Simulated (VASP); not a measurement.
# Ir (Fm-3m) in VASP: further runs

Ir is run at these levels: r2SCAN; tasks: single point, relaxation of cell and atoms.

Program: VASP 6.6.1. These are calculated values, not measurements. Logs are shortened: lines on timing, memory, paths and dates and some standing lists are left out, and cuts for length are marked.

## 1. The cell of the first run

The structure is cubic, space group Fm-3m (No. 225). The conventional cell has a = 3.645 Å, b = 3.645 Å, c = 3.645 Å, α = 90.00°, β = 90.00°, γ = 90.00°. Within 3.4 Å of Ir (site symmetry m-3m) lie 12 Ir at 2.58 Å.

## 2. Single point, r2SCAN

POSCAR

```
Ir
1.0
    0.0000000000      1.8222827429      1.8222827429
    1.8222827429      0.0000000000      1.8222827429
    1.8222827429      1.8222827429      0.0000000000
Ir
1
Direct
    0.0000000000      0.0000000000      0.0000000000
```

INCAR.step1

```
SYSTEM = Ir
PREC     = Accurate       ! precision mode
ENCUT    = 520            ! plane-wave cutoff, eV
ISMEAR   = 0              ! smearing method
SIGMA    = 0.1            ! smearing width, eV
LREAL    = .FALSE.        ! projectors in reciprocal space
LASPH    = .TRUE.         ! aspherical terms in the spheres
NELM     = 80             ! most SCF steps
NBANDS   = 10             ! bands
GGA      = PE             ! functional
ALGO     = Normal         ! electronic algorithm
EDIFF    = 1E-4           ! SCF threshold, eV
LWAVE    = .TRUE.         ! write WAVECAR
LCHARG   = .FALSE.        ! write CHGCAR
```

INCAR.step2

```
SYSTEM = Ir
PREC     = Accurate       ! precision mode
ENCUT    = 520            ! plane-wave cutoff, eV
EDIFF    = 1E-6           ! SCF threshold, eV
ISMEAR   = 0              ! smearing method
SIGMA    = 0.1            ! smearing width, eV
LREAL    = .FALSE.        ! projectors in reciprocal space
LASPH    = .TRUE.         ! aspherical terms in the spheres
NELM     = 80             ! most SCF steps
ALGO     = Normal         ! electronic algorithm
ISIF     = 2              ! what is computed and relaxed
LWAVE    = .FALSE.        ! write WAVECAR
LCHARG   = .FALSE.        ! write CHGCAR
METAGGA  = R2SCAN         ! meta-GGA
LMIXTAU  = .TRUE.       
NBANDS   = 10             ! bands
ISTART   = 1
```

KPOINTS

```
regular mesh
0
G
  20 20 20
  0 0 0
```

Potentials or basis: VASP PAW PBE potentials, release 64 (Ir).

Run with:

```sh
$ cat potpaw_PBE.64/Ir/POTCAR > POTCAR
$ cp INCAR.step1 INCAR
$ mpirun -np 1 vasp_std > vasp.out
$ cp INCAR.step2 INCAR
$ mpirun -np 1 vasp_std > vasp.out
```

OUTCAR:

```text
SYSTEM = Ir
   PREC = Accurate
   ENCUT = 520
   EDIFF = 1E-6
   ISMEAR = 0
   LREAL = .FALSE.
   LASPH = .TRUE.
   NELM = 80
   ISIF = 2
   METAGGA = R2SCAN
   ISTART = 1

 ion  position               nearest neighbor table
   1  0.000  0.000  0.000-

  LATTYP: Found a face centered cubic cell.
 ALAT       =     3.6445654858

  Lattice vectors:

 A1 = (   0.0000000000,   1.8222827429,   1.8222827429)
 A2 = (   1.8222827429,   0.0000000000,   1.8222827429)
 A3 = (   1.8222827429,   1.8222827429,   0.0000000000)

Analysis of symmetry for initial positions (statically):
=====================================================================
 Subroutine PRICEL returns:
 Original cell was already a primitive cell.

 Routine SETGRP: Setting up the symmetry group for a
 face centered cubic supercell.

 Subroutine GETGRP returns: Found 48 space group operations
 (whereof 48 operations were pure point group operations)
 out of a pool of 48 trial point group operations.

The static configuration has the point symmetry O_h .

Analysis of symmetry for dynamics (positions and initial velocities):
=====================================================================
 Subroutine PRICEL returns:
 Original cell was already a primitive cell.

 Routine SETGRP: Setting up the symmetry group for a
 face centered cubic supercell.

 Subroutine GETGRP returns: Found 48 space group operations
 (whereof 48 operations were pure point group operations)
 out of a pool of 48 trial point group operations.

The dynamic configuration has the point symmetry O_h .

 Subroutine INISYM returns: Found 48 space group operations
 (whereof 48 operations are pure point group operations),
 and found     1 'primitive' translations

----------------------------------------------------------------------------------------

                                     Primitive cell

  volume of cell :      12.1026

  direct lattice vectors                    reciprocal lattice vectors
     0.000000000  1.822282743  1.822282743    -0.274381131  0.274381131  0.274381131
     1.822282743  0.000000000  1.822282743     0.274381131 -0.274381131  0.274381131
     1.822282743  1.822282743  0.000000000     0.274381131  0.274381131 -0.274381131

  length of vectors
     2.577096969  2.577096969  2.577096969     0.475242060  0.475242060  0.475242060

  position of ions in fractional coordinates (direct lattice)
     0.000000000  0.000000000  0.000000000

  ion indices of the primitive-cell ions
   primitive index   ion index
                 1           1

----------------------------------------------------------------------------------------

 KPOINTS: regular mesh

Automatic generation of k-mesh.
 Grid dimensions read from file:
 generate k-points for:   20   20   20

 Generating k-lattice:

  Cartesian coordinates                     Fractional coordinates (reciprocal lattice)
    -0.013719057  0.013719057  0.013719057     0.050000000  0.000000000  0.000000000
     0.013719057 -0.013719057  0.013719057     0.000000000  0.050000000  0.000000000
     0.013719057  0.013719057 -0.013719057     0.000000000  0.000000000  0.050000000

  Length of vectors
     0.023762103  0.023762103  0.023762103

  Shift w.r.t. Gamma in fractional coordinates (k-lattice)
     0.000000000  0.000000000  0.000000000

 Subroutine IBZKPT returns following result:
 ===========================================

 Found    256 irreducible k-points:

 Following reciprocal coordinates:
            Coordinates               Weight
  0.000000  0.000000  0.000000      1.000000
  0.050000  0.000000  0.000000      8.000000
  0.100000  0.000000  0.000000      8.000000
  0.150000  0.000000  0.000000      8.000000
  0.200000  0.000000  0.000000      8.000000
  0.250000  0.000000  0.000000      8.000000
[... 16 lines left out ...]
 -0.400000  0.050000  0.000000     24.000000
 -0.350000  0.050000  0.000000     24.000000
 [... further k-points ...]
   k-points           NKPTS =    256   k-points in BZ     NKDIM =    256   number of bands    NBANDS=     10
   number of dos      NEDOS =    301   number of ions     NIONS =      1
   total plane-waves  NPLWV =   8000
   dimension x,y,z NGX =    20 NGY =   20 NGZ =   20
   dimension x,y,z NGXF=    40 NGYF=   40 NGZF=   40
   ions per type =               1
   NGX,Y,Z   is equivalent  to a cutoff of  12.90, 12.90, 12.90 a.u.
   NGXF,Y,Z  is equivalent  to a cutoff of  25.80, 25.80, 25.80 a.u.
 SYSTEM =  Ir
   PREC   = accura    normal or accurate (medium, high low for compatibility)
   ISTART =      1    job   : 0-new  1-cont  2-samecut
   ICHARG =      0    charge: 1-file 2-atom 10-const
   ISPIN  =      1    spin polarized calculation?
   LNONCOLLINEAR =      F non collinear calculations
   LSORBIT =      F    spin-orbit coupling
   LASPH  =      T    aspherical Exc in radial PAW
   ENCUT  =  520.0 eV  38.22 Ry    6.18 a.u.   4.79  4.79  4.79*2*pi/ulx,y,z
   NELM   =     80;   NELMIN=  2; NELMDL=  0     # of ELM steps
   EDIFF  = 0.1E-05   stopping-criterion for ELM
   LREAL  =      F    real-space projection
   EDIFFG = 0.1E-04   stopping-criterion for IOM
   NSW    =      0    number of steps for IOM
   IBRION =     -1    ionic relax: 0-MD 1-quasi-New 2-CG
   NFREE  =      0    steps in history (QN), initial steepest desc. (CG)
   ISIF   =      2    stress and relaxation
   ISYM   =      2    0-nonsym 1-usesym 2-fastsym
   POTIM  = 0.5000    time-step for ionic-motion
   TEBEG  =    0.0;   TEEND  =   0.0 temperature during run
   PSTRESS=    0.0 pullay stress
   NELECT =       9.0000    total number of electrons
   NUPDOWN=      -1.0000    fix difference up-down
   EMIN   =  10.00;   EMAX   =-10.00  energy-range for DOS
   EFERMI =   0.00;   METHOD = LEGACY
   ISMEAR =     0;   SIGMA  =   0.10  broadening in eV -4-tet -1-fermi 0-gaus
   EFERMI_NEDOS =   21; number of points for ismear=-14 and -15
   IALGO  =     38    algorithm
   IMIX   =      4    mixing-type and parameters
     AMIX     =   0.40;   BMIX     =  1.00
     AMIX_MAG =   1.60;   BMIX_MAG =  1.00
  volume/ion in A,a.u.               =      12.10        81.67
  Fermi-wavevector in a.u.,A,eV,Ry     =   1.483189  2.802821 29.930782  2.199850
  Thomas-Fermi vector in A             =   2.596882
   LORBIT       =      0    0 simple, 1 ext, 2 COOP (PROOUT), +10 PAW based schemes
   METAGGA = R2SCAN    functional components
   LHFCALC =     F    Hartree Fock is set to
   AEXX    =    0.0000 exact exchange contribution
   IVDW    =     0    specifies the selected vdW correction
   LEPSILON=     F    determine dielectric tensor
   LRPA    =     F    only Hartree local field effects (RPA)
 non-spin polarized calculation
 Gauss-broadening in eV      SIGMA  =   0.10
  energy-cutoff  :      520.00
  volume of cell :       12.10
 maximum number of plane-waves:       335
   NGX =  9   NGY =  9   NGZ =  9

 number of electron       9.0000001 magnetization

 Free energy of the ion-electron system (eV)
  ---------------------------------------------------
  ext. energy  EPLUGINS =         0.00000000
  ---------------------------------------------------
  free energy    TOTEN  =       -51.81737247 eV

  energy without entropy =      -51.81554137  energy(sigma->0) =      -51.81645692

 E-fermi :  13.0574     XC(G=0): -16.4231

 val. band max:       13.0364803843   @ k =   0.4000   0.3500   0.0000
 cond. band min:      13.0594496612   @ k =   0.3500   0.0000   0.0000
 fundamental gap:      0.0229692769
 Fermi energy:        13.0574202945

 k-point     1 :       0.0000    0.0000    0.0000
  band No.  band energies     occupation
      1      -0.2139      2.00000
      2       8.0387      2.00000
      3       8.0387      2.00000
      4       8.0387      2.00000
      5      11.5329      2.00000
      6      11.5329      2.00000
      7      27.7672      0.00000
      8      34.6393      0.00000
      9      34.6393      0.00000
     10      34.6393      0.00000

 k-point     2 :       0.0500    0.0000    0.0000
  band No.  band energies     occupation
      1      -0.0752      2.00000
      2       7.9558      2.00000
      3       8.1022      2.00000
      4       8.1022      2.00000
      5      11.4861      2.00000
      6      11.4861      2.00000
      7      28.0222      0.00000
      8      33.9604      0.00000
      9      34.8777      0.00000
     10      34.8777      0.00000

 k-point     3 :       0.1000    0.0000    0.0000
  band No.  band energies     occupation
      1       0.3268      2.00000
      2       7.7395      2.00000
      3       8.2730      2.00000
      4       8.2730      2.00000
      5      11.3756      2.00000
      6      11.3756      2.00000
      7      28.7344      0.00000
      8      32.5796      0.00000
      9      35.5748      0.00000
     10      35.5748      0.00000

 k-point     4 :       0.1500    0.0000    0.0000
  band No.  band energies     occupation
      1       0.9436      2.00000
      2       7.4804      2.00000
      3       8.4839      2.00000
      4       8.4839      2.00000
      5      11.2933      2.00000
      6      11.2933      2.00000
      7      29.6572      0.00000
      8      31.2224      0.00000
      9      36.6809      0.00000
     10      36.6809      0.00000
[... 222 lines left out ...]
 k-point    22 :      -0.4500    0.0500    0.0000
  band No.  band energies     occupation
      1       2.9692      2.00000
      2       7.7375      2.00000
      3       7.9384      2.00000
      4      11.3636      2.00000
      5      14.1501      0.00000
      6      14.9742      0.00000
      7      22.8092      0.00000
      8      27.7719      0.00000
      9      35.1138      0.00000
     10      35.6998      0.00000

 k-point    23 :      -0.4000    0.0500    0.0000
  band No.  band energies     occupation
      1       3.0145      2.00000
      2       7.8595      2.00000
      3       8.0249      2.00000
      4      10.5212      2.00000
      5      13.6166      0.00000
      6      14.5902      0.00000
      7      23.8984      0.00000
      8      28.3121      0.00000
      9      35.6061      0.00000
     10      36.8083      0.00000

 k-point    24 :      -0.3500    0.0500    0.0000
  band No.  band energies     occupation
      1       3.0505      2.00000
      2       8.0517      2.00000
      3       8.1905      2.00000
      4       9.3321      2.00000
      5      12.8969      1.97683
      6      13.9623      0.00000
      7      25.2996      0.00000
      8      29.3738      0.00000
      9      36.6504      0.00000
     10      38.4714      0.00000

 [... further k-points ...]

------------------------ aborting loop because EDIFF is reached ----------------------------------------

  FORCE on cell =-STRESS in cart. coord.  units (eV):
  Direction    XX          YY          ZZ          XY          YZ          ZX
  --------------------------------------------------------------------------------------
  -------------------------------------------------------------------------------------
  Total        7.2414369      7.2414369      7.2414369      0.0000000      0.0000000      0.0000000
  in kB      958.6455326    958.6455326    958.6455326      0.0000000      0.0000000      0.0000000
  external PRESSURE =     958.6455326 kB  Pullay stress =       0.0000000 kB

 VOLUME and BASIS-vectors are now :
 -----------------------------------------------------------------------------
  energy-cutoff  :      520.00
  volume of cell :       12.10
      direct lattice vectors                 reciprocal lattice vectors
     0.000000000  1.822282743  1.822282743    -0.274381131  0.274381131  0.274381131
     1.822282743  0.000000000  1.822282743     0.274381131 -0.274381131  0.274381131
     1.822282743  1.822282743  0.000000000     0.274381131  0.274381131 -0.274381131

 POSITION                                       TOTAL-FORCE (eV/Angst)
 -----------------------------------------------------------------------------------
      0.00000      0.00000      0.00000         0.000000      0.000000      0.000000
 -----------------------------------------------------------------------------------
    total drift:                                0.000000      0.000000      0.000000

  FREE ENERGIE OF THE ION-ELECTRON SYSTEM (eV)
  ---------------------------------------------------
  free  energy   TOTEN  =       -51.8173724733 eV

  energy  without entropy=      -51.8155413702  energy(sigma->0) =      -51.81645692
```

Wall time 82 s (1 thread of Intel Xeon Platinum 8375C at 2.90GHz (Ice Lake), shared host); peak memory 0.16 GiB.

Results:

```
Free energy            : -51.8174 eV
Pressure               : 95.9 GPa
Band gap on the k mesh : zero (an odd number of electrons rules out a gap without spin polarisation)
```

Caveat: the cell stands under pressure; the PAW data sets were made with another functional, which shifts forces and pressure a little; spin-orbit coupling is left out, which moves the levels of the heavy elements.

## 3. Relaxation of cell and atoms, r2SCAN, target pressure 50 GPa, at which the enthalpy is minimised

This run uses another cell than the first one, of 12.78 Å³/atom.

POSCAR

```
Ir
1.0
    0.0000000000      1.8555719741      1.8555719741
    1.8555719741      0.0000000000      1.8555719741
    1.8555719741      1.8555719741      0.0000000000
Ir
1
Direct
    0.0000000000      0.0000000000      0.0000000000
```

INCAR.step1

```
  PREC = Accurate
  ENCUT = 600
  ISMEAR = 0
  SIGMA = 0.1
  LREAL = F
  LASPH = T
  NELM = 60
  GGA = PE
  ALGO = Normal
  EDIFF = 1E-4
  LWAVE = T
  LCHARG = F
```

INCAR.step2

```
  PREC = Accurate
  ENCUT = 600
  EDIFF = 1E-6
  ISMEAR = 0
  SIGMA = 0.1
  LREAL = F
  LASPH = T
  NELM = 60
  ALGO = Normal
  ISIF = 3
  LWAVE = F
  LCHARG = F
  METAGGA = R2SCAN
  LMIXTAU = T
  IBRION = 2
  NSW = 70
  EDIFFG = -0.008
  PSTRESS = 500.0
  ISTART = 1
```

KPOINTS

```
regular mesh
0
Gamma
  18 18 18
```

Potentials or basis: VASP PAW PBE potentials, release 64 (Ir).

Run with:

```sh
$ cat potpaw_PBE.64/Ir/POTCAR > POTCAR
$ cp INCAR.step1 INCAR
$ mpirun -np 1 vasp_std > vasp.out
$ cp INCAR.step2 INCAR
$ mpirun -np 1 vasp_std > vasp.out
```

Run time: 2.7 min. Hardware: 1 thread of Intel Xeon Platinum 8375C at 2.90GHz (Ice Lake), shared host; peak memory 0.18 GiB.

It converged, with:

```
Free energy                                                : -52.1756 eV
Relaxed volume                                             : 12.91 Å³/atom
Relaxed cell                                               : a = 2.633 Å, b = 2.633 Å, c = 2.633 Å, α = 60.00°, β = 60.00°, γ = 60.00°
Space group after relaxing (to 0.1 Å)                      : Fm-3m (No. 225)
Energy change on relaxing (the run minimises the enthalpy) : -44.1 meV/atom
Ionic steps                                                : 4
Pressure after relaxing                                    : 50.0 GPa
Band gap on the k mesh                                     : zero (an odd number of electrons rules out a gap without spin polarisation)
```

Step by step:
| step | energy change (eV) | largest force (eV/Å) | pressure (GPa) | volume (Å³) |
| --- | --- | --- | --- | --- |
| 1 | 0.0000 | 0.0000 | 56.49 | 12.78 |
| 2 | -0.2131 | 0.0000 | 15.93 | 13.76 |
| 3 | -0.0451 | 0.0000 | 49.83 | 12.91 |
| 4 | -0.0441 | 0.0000 | 49.99 | 12.91 |

Final structure:
```xyz
1
Lattice="0.0000 1.8620 1.8620 1.8620 0.0000 1.8620 1.8620 1.8620 0.0000" Properties=species:S:1:pos:R:3 pbc="T T T"
Ir    0.0000    0.0000    0.0000
```

Levels at points of the mesh, in eV from the Fermi level:
| k point | band 1 | band 2 | band 3 | band 4 | band 5 | band 6 | band 7 | band 8 |
| --- | --- | --- | --- | --- | --- | --- | --- | --- |
| (0.00, 0.00, 0.00) | -12.63 | -4.66 | -4.66 | -4.66 | -1.51 | -1.51 | 14.80 | 21.25 |
| (0.50, 0.00, 0.00) | -9.53 | -4.85 | -4.85 | -0.99 | 1.05 | 1.05 | 8.64 | 14.44 |
| (0.50, 0.50, 0.00) | -9.45 | -8.80 | 0.96 | 1.76 | 1.79 | 1.79 | 12.40 | 12.75 |

Caveat: the cell is relaxed towards a set pressure, so the run minimises the enthalpy, not the energy; the PAW data sets were made with another functional, which shifts forces and pressure a little; spin-orbit coupling is left out, which moves the levels of the heavy elements.

The gap in the log of VASP goes by the Fermi energy; the results here count the filled bands.